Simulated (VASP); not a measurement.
# MoN2 (R3m) in VASP: notebook, part 2 of 2

VASP 6.6.1. Earlier steps stand in the parts before.

**3. Relaxation of cell and atoms, LDA**

This run uses another cell than the first one, of 10.15 Å³/atom.

File INCAR:

```
SYSTEM = MoN2
ALGO = Normal ; EDIFF = 1E-7
EDIFFG = -0.002 ; ENCUT = 520
GGA = CA ; IBRION = 2
ISIF = 3 ; ISMEAR = 0
KPAR = 4 ; LASPH = .True.
LCHARG = .False. ; LREAL = .False.
LWAVE = .False. ; NELM = 80
NSW = 80 ; PREC = Accurate
SIGMA = 0.02
```

File KPOINTS:

```
k-points
0
Gamma
  12 12 12
  0 0 0
```

File POSCAR:

```
MoN2                                    
1.0
    1.5278164125      0.8820852135      3.7651994863
   -1.5278164125      0.8820852135      3.7651994863
    0.0000000000     -1.7641704347      3.7651994858
  Mo              N             
     1     2
Direct
     0.0079220267831964    0.0079220267831964    0.0079220267832726
     0.2362548705938350    0.2362548705938350    0.2362548705941832
     0.4158231026229718    0.4158231026229718    0.4158231026225477
```

Potentials or basis: VASP PAW LDA potentials, release 64 (Mo_sv, N).

Launch:

```
cat potpaw_LDA.64/Mo_sv/POTCAR potpaw_LDA.64/N/POTCAR > POTCAR
mpirun -np 4 vasp_std > vasp.out
```

OUTCAR:

```text
SYSTEM = MoN2
   EDIFF = 1E-7
   EDIFFG = -0.002
   ENCUT = 520
   GGA = CA
   IBRION = 2
   ISIF = 3
   ISMEAR = 0
   LASPH = .True.
   LREAL = .False.
   NELM = 80
   NSW = 80
   PREC = Accurate

 ion  position               nearest neighbor table
   1  0.008  0.008  0.008-   3 1.95   3 1.95   3 1.95   2 2.13   2 2.13   2 2.13   2 2.58
   2  0.236  0.236  0.236-   1 2.13   1 2.13   1 2.13   1 2.58
   3  0.416  0.416  0.416-   1 1.95   1 1.95   1 1.95

  LATTYP: Found a trigonal (rhomboedric) cell.
 ALAT       =     4.1580072734
 COS(alpha) =     0.7299763225

  Lattice vectors:

 A1 = (   1.5278164125,   0.8820852135,   3.7651994863)
 A2 = (  -1.5278164125,   0.8820852135,   3.7651994863)
 A3 = (   0.0000000000,  -1.7641704347,   3.7651994858)

Analysis of symmetry for initial positions (statically):
=====================================================================
 Subroutine PRICEL returns:
 Original cell was already a primitive cell.

 Routine SETGRP: Setting up the symmetry group for a
 trigonal (rhombohedral) supercell.

 Subroutine GETGRP returns: Found  6 space group operations
 (whereof  6 operations were pure point group operations)
 out of a pool of 12 trial point group operations.

The static configuration has the point symmetry C_3v.

Analysis of symmetry for dynamics (positions and initial velocities):
=====================================================================
 Subroutine PRICEL returns:
 Original cell was already a primitive cell.

 Routine SETGRP: Setting up the symmetry group for a
 trigonal (rhombohedral) supercell.

 Subroutine GETGRP returns: Found  6 space group operations
 (whereof  6 operations were pure point group operations)
 out of a pool of 12 trial point group operations.

The dynamic configuration has the point symmetry C_3v.

 Subroutine INISYM returns: Found  6 space group operations
 (whereof  6 operations are pure point group operations),
 and found     1 'primitive' translations

----------------------------------------------------------------------------------------

                                     Primitive cell

  volume of cell :      30.4453

  direct lattice vectors                    reciprocal lattice vectors
     1.527816412  0.882085214  3.765199486     0.327264451  0.188946219  0.088530059
    -1.527816412  0.882085214  3.765199486    -0.327264451  0.188946219  0.088530059
     0.000000000 -1.764170435  3.765199486     0.000000000 -0.377892439  0.088530059

  length of vectors
     4.158007273  4.158007273  4.158007274     0.388124035  0.388124035  0.388124035

  position of ions in fractional coordinates (direct lattice)
     0.007922027  0.007922027  0.007922027
     0.236254871  0.236254871  0.236254871
     0.415823103  0.415823103  0.415823103

  ion indices of the primitive-cell ions
   primitive index   ion index
                 1           1
                 2           2
                 3           3

----------------------------------------------------------------------------------------

 KPOINTS: k-points

Automatic generation of k-mesh.
[... 61 lines left out ...]
   LNONCOLLINEAR =      F non collinear calculations
   LSORBIT =      F    spin-orbit coupling
   LASPH  =      T    aspherical Exc in radial PAW
   ENCUT  =  520.0 eV  38.22 Ry    6.18 a.u.   7.73  7.73  7.73*2*pi/ulx,y,z
   NELM   =     80;   NELMIN=  2; NELMDL= -5     # of ELM steps
   EDIFF  = 0.1E-06   stopping-criterion for ELM
   LREAL  =      F    real-space projection
   EDIFFG = -.2E-02   stopping-criterion for IOM
   NSW    =     80    number of steps for IOM
   IBRION =      2    ionic relax: 0-MD 1-quasi-New 2-CG
   NFREE  =      1    steps in history (QN), initial steepest desc. (CG)
   ISIF   =      3    stress and relaxation
   ISYM   =      2    0-nonsym 1-usesym 2-fastsym
   POTIM  = 0.5000    time-step for ionic-motion
   TEBEG  =    0.0;   TEEND  =   0.0 temperature during run
   PSTRESS=    0.0 pullay stress
   NELECT =      24.0000    total number of electrons
   NUPDOWN=      -1.0000    fix difference up-down
   EMIN   =  10.00;   EMAX   =-10.00  energy-range for DOS
   EFERMI =   0.00;   METHOD = LEGACY
   ISMEAR =     0;   SIGMA  =   0.02  broadening in eV -4-tet -1-fermi 0-gaus
   EFERMI_NEDOS =   21; number of points for ismear=-14 and -15
   IALGO  =     38    algorithm
   IMIX   =      4    mixing-type and parameters
     AMIX     =   0.40;   BMIX     =  1.00
     AMIX_MAG =   1.60;   BMIX_MAG =  1.00
  volume/ion in A,a.u.               =      10.15        68.49
  Fermi-wavevector in a.u.,A,eV,Ry     =   1.512301  2.857835 31.117266  2.287055
  Thomas-Fermi vector in A             =   2.622244
   LORBIT       =      0    0 simple, 1 ext, 2 COOP (PROOUT), +10 PAW based schemes
   GGA     = CA    functional components
   LHFCALC =     F    Hartree Fock is set to
   AEXX    =    0.0000 exact exchange contribution
   IVDW    =     0    specifies the selected vdW correction
   LEPSILON=     F    determine dielectric tensor
   LRPA    =     F    only Hartree local field effects (RPA)
 conjugate gradient relaxation of ions
 non-spin polarized calculation
 Gauss-broadening in eV      SIGMA  =   0.02
  energy-cutoff  :      520.00
  volume of cell :       30.45
 maximum number of plane-waves:       848
   NGX = 15   NGY = 15   NGZ = 15

--------------------------------------- Ionic step        1  -------------------------------------------

 number of electron      23.9999999 magnetization

 Free energy of the ion-electron system (eV)
  ---------------------------------------------------
  ext. energy  EPLUGINS =         0.00000000
  ---------------------------------------------------
  free energy    TOTEN  =       -29.40508482 eV

  energy without entropy =      -29.40481784  energy(sigma->0) =      -29.40495133

------------------------ aborting loop because EDIFF is reached ----------------------------------------

  FORCE on cell =-STRESS in cart. coord.  units (eV):
  Direction    XX          YY          ZZ          XY          YZ          ZX
  --------------------------------------------------------------------------------------
  -------------------------------------------------------------------------------------
  Total        0.0990569      0.0990569     -0.0063458      0.0000000      0.0000000      0.0000000
  in kB        5.2128393      5.2128393     -0.3339469      0.0000000      0.0000000      0.0000000
  external PRESSURE =       3.3639106 kB  Pullay stress =       0.0000000 kB
[... 92 lines left out ...]
  FREE ENERGIE OF THE ION-ELECTRON SYSTEM (eV)
  ---------------------------------------------------
  free  energy   TOTEN  =       -29.4051508643 eV

  energy  without entropy=      -29.4048871155  energy(sigma->0) =      -29.40501899

[... ionic steps 4 to 9 ...]

--------------------------------------- Ionic step       10  -------------------------------------------

 number of electron      24.0000000 magnetization

------------------------ aborting loop because EDIFF is reached ----------------------------------------
[... 69 lines left out ...]
--------------------------------------- Ionic step       12  -------------------------------------------

 number of electron      24.0000000 magnetization

 Free energy of the ion-electron system (eV)
  ---------------------------------------------------
  ext. energy  EPLUGINS =         0.00000000
  ---------------------------------------------------
  free energy    TOTEN  =       -29.40520323 eV

  energy without entropy =      -29.40495358  energy(sigma->0) =      -29.40507841

 E-fermi :   9.2282     XC(G=0): -12.9064

 val. band max:        9.2232761651   @ k =  -0.3333   0.3333   0.1667
 cond. band min:       9.2401029262   @ k =   0.5000   0.2500  -0.0000
 fundamental gap:      0.0168267611
 Fermi energy:         9.2281871295

 k-point     1 :       0.0000    0.0000    0.0000
  band No.  band energies     occupation
      1     -52.5842      2.00000
      2     -26.8155      2.00000
      3     -26.7146      2.00000
      4     -26.7146      2.00000
      5      -8.3901      2.00000
      6      -2.6962      2.00000
[... 433 lines left out ...]
      3     -26.9701      2.00000
      4     -26.7024      2.00000
      5      -6.4574      2.00000
      6      -4.2366      2.00000
[... 8 lines left out ...]
     15      12.4395      0.00000
     16      13.7136      0.00000

 [... further k-points ...]

------------------------ aborting loop because EDIFF is reached ----------------------------------------

  FORCE on cell =-STRESS in cart. coord.  units (eV):
  Direction    XX          YY          ZZ          XY          YZ          ZX
  --------------------------------------------------------------------------------------
  -------------------------------------------------------------------------------------
  Total        0.0026572      0.0026572      0.0043122      0.0000000     -0.0000000      0.0000000
  in kB        0.1397230      0.1397230      0.2267464      0.0000000     -0.0000000      0.0000000
  external PRESSURE =       0.1687308 kB  Pullay stress =       0.0000000 kB
[... 18 lines left out ...]
  FREE ENERGIE OF THE ION-ELECTRON SYSTEM (eV)
  ---------------------------------------------------
  free  energy   TOTEN  =       -29.4052032341 eV

  energy  without entropy=      -29.4049535804  energy(sigma->0) =      -29.40507841

 reached required accuracy - stopping structural energy minimisation
```

CONTCAR:

```text
MoN2
   1.00000000000000
     1.5295724407466851    0.8830990568793354    3.7595416570688669
    -1.5295724407466851    0.8830990568793354    3.7595416570688669
     0.0000000000000000   -1.7661981214534912    3.7595416565663293
  Mo              N
     1     2
Direct
     0.0080136096287276    0.0080136096287276    0.0080136096287986
     0.2362195345450283    0.2362195345450283    0.2362195345453764
     0.4157668558262478    0.4157668558262478    0.4157668558258215

  0.00000000E+00  0.00000000E+00  0.00000000E+00
  0.00000000E+00  0.00000000E+00  0.00000000E+00
  0.00000000E+00  0.00000000E+00  0.00000000E+00
```

It took 2.7 min on 4 MPI ranks of Intel Xeon Platinum 8488C (Sapphire Rapids), shared host; peak memory 0.22 GiB.

What came out:

```
Free energy                           : -29.4052 eV
Relaxed volume                        : 10.16 Å³/atom
Relaxed cell                          : a = 4.154 Å, b = 4.154 Å, c = 4.154 Å, α = 43.21°, β = 43.21°, γ = 43.21°
Space group after relaxing (to 0.1 Å) : R3m (No. 160)
Energy gained by relaxing             : 0.0 meV/atom
Ionic steps                           : 12
Pressure after relaxing               : 0.0 GPa
Band gap on the k mesh                : zero (bands 12 and 13 overlap by 2.86 eV)
```

Step by step:
```csv
step,energy change (eV),largest force (eV/Å),pressure (GPa),volume (Å³)
1,0.0000,0.0006,0.34,30.45
2,0.0001,0.0560,-0.70,30.54
3,-0.0001,0.0238,-0.11,30.48
4,-0.0001,0.0079,-0.02,30.48
5,-0.0001,0.0094,-0.01,30.48
6,-0.0001,0.0045,-0.01,30.48
7,-0.0001,0.0056,0.00,30.48
8,-0.0001,0.0015,-0.03,30.48
9,-0.0001,0.0017,-0.04,30.47
10,-0.0001,0.0019,-0.04,30.47
11,-0.0001,0.0028,0.05,30.46
12,-0.0001,0.0006,0.02,30.47
```

Final structure:
```
Mo N
1.0
     1.52957    0.88310    3.75954
    -1.52957    0.88310    3.75954
     0.00000   -1.76620    3.75954
Mo N
1 2
Cartesian
  0.0000 0.0000 0.0904
  0.0000 0.0000 2.6642
  0.0000 0.0000 4.6893
```

Levels at points of the mesh, in eV from the Fermi level:
| k point | band 10 | band 11 | band 12 | band 13 | band 14 | band 15 |
| --- | --- | --- | --- | --- | --- | --- |
| (0.00, 0.00, 0.00) | -3.68 | -3.68 | 1.95 | 2.23 | 2.62 | 2.62 |
| (0.50, 0.00, 0.00) | -3.86 | -2.78 | 0.22 | 0.70 | 1.22 | 2.22 |
| (0.50, 0.50, 0.00) | -3.47 | -2.69 | -2.19 | 1.05 | 1.54 | 1.66 |
| (0.50, 0.50, 0.50) | -2.91 | -2.91 | -1.69 | 1.86 | 1.99 | 1.99 |

**4. Vibrations by finite differences, LDA**

This run uses another cell than the first one, of 10.16 Å³/atom.

File INCAR:

```
PREC = Accurate
ENCUT = 520
EDIFF = 1E-8
ISMEAR = 0
SIGMA = 0.02
LREAL = F
LASPH = T
NELM = 80
ALGO = Normal
ISIF = 3
LWAVE = F
LCHARG = F
GGA = CA
IBRION = 6
NFREE = 2
POTIM = 0.015
NSW = 1
KPAR = 4
```

File KPOINTS:

```
regular mesh
0
Gamma
  12 12 12
```

File POSCAR:

```
MoN2                                    
1.0
    1.5295724407      0.8830990569      3.7595416571
   -1.5295724407      0.8830990569      3.7595416571
    0.0000000000     -1.7661981215      3.7595416566
  Mo              N             
     1     2
Direct
     0.0080136096287276    0.0080136096287276    0.0080136096287986
     0.2362195345450283    0.2362195345450283    0.2362195345453764
     0.4157668558262478    0.4157668558262478    0.4157668558258215
```

Potentials or basis: VASP PAW LDA potentials, release 64 (Mo_sv, N).

Launch:

```
cat potpaw_LDA.64/Mo_sv/POTCAR potpaw_LDA.64/N/POTCAR > POTCAR
mpirun -np 4 vasp_std > vasp.out
```

OUTCAR:

```text
PREC = Accurate
   ENCUT = 520
   EDIFF = 1E-8
   ISMEAR = 0
   LREAL = F
   LASPH = T
   NELM = 80
   ISIF = 3
   GGA = CA
   IBRION = 6
   NFREE = 2
   POTIM = 0.015
   NSW = 1

 ion  position               nearest neighbor table
   1  0.008  0.008  0.008-   3 1.96   3 1.96   3 1.96   2 2.13   2 2.13   2 2.13   2 2.57
   2  0.236  0.236  0.236-   1 2.13   1 2.13   1 2.13   1 2.57
   3  0.416  0.416  0.416-   1 1.96   1 1.96   1 1.96

  LATTYP: Found a trigonal (rhomboedric) cell.
 ALAT       =     4.1537464134
 COS(alpha) =     0.7287997182

  Lattice vectors:

 A1 = (   1.5295724407,   0.8830990569,   3.7595416571)
 A2 = (  -1.5295724407,   0.8830990569,   3.7595416571)
 A3 = (   0.0000000000,  -1.7661981215,   3.7595416566)

[... 888 lines left out ...]
  x     0.00000     0.00000     0.00000   -19.58854     0.00000    -2.36611
  y   -19.58854    19.58854     0.00000     0.00000    -2.36611     0.00000
  z     9.34897     9.34897    -5.74116     0.00000     0.00000     0.00000

 INTERNAL STRAIN TENSOR FOR ION    3 for displacements in x,y,z  (eV/Angst):
          X           Y           Z          XY          YZ          ZX
  --------------------------------------------------------------------------------
  x     0.00000    -0.00000     0.00000    17.53567     0.00000    -3.46561
  y    17.53567   -17.53567     0.00000     0.00000    -3.46561     0.00000
  z   -18.28883   -18.28883   -13.73095     0.00000     0.00000     0.00000

 Eigenvectors and eigenvalues of the dynamical matrix
 ----------------------------------------------------

   1 f  =   19.344521 THz   121.545210 2PiTHz  645.263763 cm-1    80.002474 meV
             X         Y         Z           dx          dy          dz
      0.000000 -0.000000  0.090382     0.000000    0.000000   -0.069709
      0.000000 -0.000000  2.664232    -0.000000    0.000000   -0.617125
      0.000000 -0.000000  4.689278    -0.000000   -0.000000    0.783772
[... 43 lines left out ...]
   9 f/i=    0.139803 THz     0.878408 2PiTHz    4.663326 cm-1     0.578178 meV
             X         Y         Z           dx          dy          dz
      0.000000 -0.000000  0.090382     0.875987   -0.000228    0.000000
      0.000000 -0.000000  2.664232     0.337844   -0.000088    0.000000
      0.000000 -0.000000  4.689278     0.344251   -0.000090    0.000000

--------------------------------------------------------------------------------------------------------

 ELASTIC MODULI CONTR FROM IONIC RELAXATION (kBar)
 Direction    XX          YY          ZZ          XY          YZ          ZX
 --------------------------------------------------------------------------------
 XX       -2709.6182    580.4594   -952.8537     -0.0000    430.2361      0.0000
 YY         580.4594  -2709.6182   -952.8537     -0.0000   -430.2361      0.0000
 ZZ        -952.8537   -952.8537  -1611.3469     -0.0000      0.0000      0.0000
 XY          -0.0000     -0.0000     -0.0000  -1645.0388     -0.0000    430.2358
 YZ         430.2361   -430.2361      0.0000     -0.0000   -417.4504      0.0000
 ZX           0.0000      0.0000      0.0000    430.2358      0.0000   -417.4500
 --------------------------------------------------------------------------------

 TOTAL ELASTIC MODULI (kBar)
 Direction    XX          YY          ZZ          XY          YZ          ZX
 --------------------------------------------------------------------------------
 XX        2495.5831   3392.1102   1091.1579     -0.0000    -94.0022      0.0000
 YY        3392.1102   2495.5831   1091.1579     -0.0000     94.0022      0.0000
 ZZ        1091.1579   1091.1579   1936.4277     -0.0000     -0.0000      0.0000
 XY          -0.0000     -0.0000     -0.0000   -448.2636     -0.0000    -94.0026
 YZ         -94.0022     94.0022     -0.0000     -0.0000    599.8409      0.0000
 ZX           0.0000      0.0000      0.0000    -94.0026      0.0000    599.8413
 --------------------------------------------------------------------------------
```

OSZICAR:

```text
N       E                     dE             d eps       ncg     rms          rms(c)
DAV:   1     0.180814881247E+03    0.18081E+03   -0.13907E+04  6048   0.152E+03
DAV:   2    -0.294628142198E+02   -0.21028E+03   -0.20824E+03  7624   0.406E+02
DAV:   3    -0.357624717602E+02   -0.62997E+01   -0.61535E+01  6760   0.714E+01
[... 15 lines left out ...]
DAV:   5    -0.294032953614E+02    0.16642E-04   -0.91601E-05  6216   0.749E-02    0.286E-02
DAV:   6    -0.294032922809E+02    0.30804E-05   -0.13091E-05  7816   0.257E-02    0.443E-03
DAV:   7    -0.294032920512E+02    0.22976E-06   -0.19315E-06  6720   0.103E-02    0.125E-03
DAV:   8    -0.294032920428E+02    0.83578E-08   -0.12544E-07  7216   0.269E-03    0.465E-04
DAV:   9    -0.294032920413E+02    0.14893E-08   -0.87992E-09  3192   0.757E-04
  25 F= -.29403292E+02 E0= -.29403150E+02  d E =-.284510E-03
```

Run time: 23 min. Hardware: 4 MPI ranks of Intel Xeon Platinum 8488C (Sapphire Rapids), shared host; peak memory 0.74 GiB.

What came out:

- Voigt bulk modulus: 201 GPa
- Highest phonon frequency at Γ: 645 cm⁻¹

Phonon frequencies in cm⁻¹ (negative: imaginary):
```tsv
q point	frequencies
(0.000, 0.000, 0.000)	-5 -5 -4 355 355 482 529 529 645
```

Elastic tensor in Voigt notation (GPa, in the Cartesian axes of the cell as first typed):
```
250 339 109  -9   0   0
339 250 109   9   0   0
109 109 194   0   0   0
 -9   9   0  60   0   0
  0   0   0   0  60  -9
  0   0   0   0  -9 -45
```

Clamped-ion elastic tensor (GPa):
```
521 281 204 -52   0   0
281 521 204  52   0   0
204 204 355   0   0   0
-52  52   0 102   0   0
  0   0   0   0 102 -52
  0   0   0   0 -52 120
```

Caveat: the elastic tensor has a negative eigenvalue, so either the cell is unstable as it stands or the mesh is too thin.

**5. Summary**

```tsv
task	cell	ions in elastic constants	gap on the mesh (eV)	pressure (GPa)	relaxed volume (Å³/atom)
relaxation of cell and atoms	relaxed from a = 5.562 Å, angles 29.7°, 3 atoms, atomic positions A	-	none	0.0	10.15
relaxation of cell and atoms	relaxed from a = 4.158 Å, angles 43.1°, 3 atoms, atomic positions B	-	none	0.0	10.16
vibrations by finite differences	a = 4.154 Å, angles 43.2°, 3 atoms, atomic positions B	relaxed	-	-	-
```

Alike in all rows: level LDA; potentials or basis VASP PAW LDA potentials, release 64 (Mo_sv, N); no spin polarisation; k mesh 12 × 12 × 12; cutoff (eV) 520; smearing gaussian 0.02 eV.

Caveats: the volume moved by over 15 % at a fixed basis, so the end points are rough (at least some runs); the elastic tensor has a negative eigenvalue, so either the cell is unstable as it stands or the mesh is too thin (at least some runs).

Absolute energies hang on the potentials; compare differences alone.
